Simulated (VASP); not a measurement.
A run of VASP 6.6.1 is set up as follows.

File INCAR:

```
ALGO = Normal ; EDIFF = 1E-6
ENCUT = 600 ; GGA = PE
GGA_COMPAT = False ; ISIF = 2
ISMEAR = 0 ; LASPH = True
LCHARG = False ; LREAL = False
LWAVE = False ; NBANDS = 26
NELM = 120 ; PREC = Accurate
SIGMA = 0.15
```

The input KPOINTS:

```
k-points
0
Gamma
  3 3 2
```

The input POSCAR:

```
Al2InN3
1.0
    3.6314426426      0.0000000000      0.0000000000
    0.0000000000      3.6314426426      0.0000000000
    0.0000000000      0.0000000000      6.4755597631
Al In N
2 1 3
Direct
    0.5000000000      0.5000000000      0.6687212445
    0.0000000000      0.0000000000      0.8510862678
    0.0000000000      0.0000000000      0.3236552509
    0.5000000000      0.5000000000      0.3732388541
    0.0000000000      0.5000000000      0.7823087364
    0.5000000000      0.0000000000      0.7823087364
```

Potentials or basis: VASP PAW PBE potentials, release 64 (Al, In_d, N).

The run is started by

```sh
$ cat potpaw_PBE.64/Al/POTCAR potpaw_PBE.64/In_d/POTCAR potpaw_PBE.64/N/POTCAR > POTCAR
$ mpirun -np 1 vasp_std > vasp.out
```

Question: What does it give for the pressure?

Answer: 0.0 GPa.

Question: Estimate the largest force.

Answer: 0.036 eV/Å.

Question: What does it give for the band gap on the k mesh?

Answer: Zero (bands 17 and 18 overlap by 0.51 eV).

Stress tensor (GPa, compression positive):
```
-0.28  0.00  0.00
 0.00 -0.28  0.00
 0.00  0.00  0.48
```

Caveat: the k points lie up to 0.58 Å⁻¹ apart, too coarse for converged energies and pressures of a metal; semilocal functionals underestimate gaps, and a narrow one can read as zero; spin-orbit coupling is left out, which moves the levels of the heavy elements.

Cost: the PBE single point behind this (6 atoms in its input) took 30 s of wall time on one MPI rank of Intel Xeon (Emerald Rapids). The host was shared with other jobs.
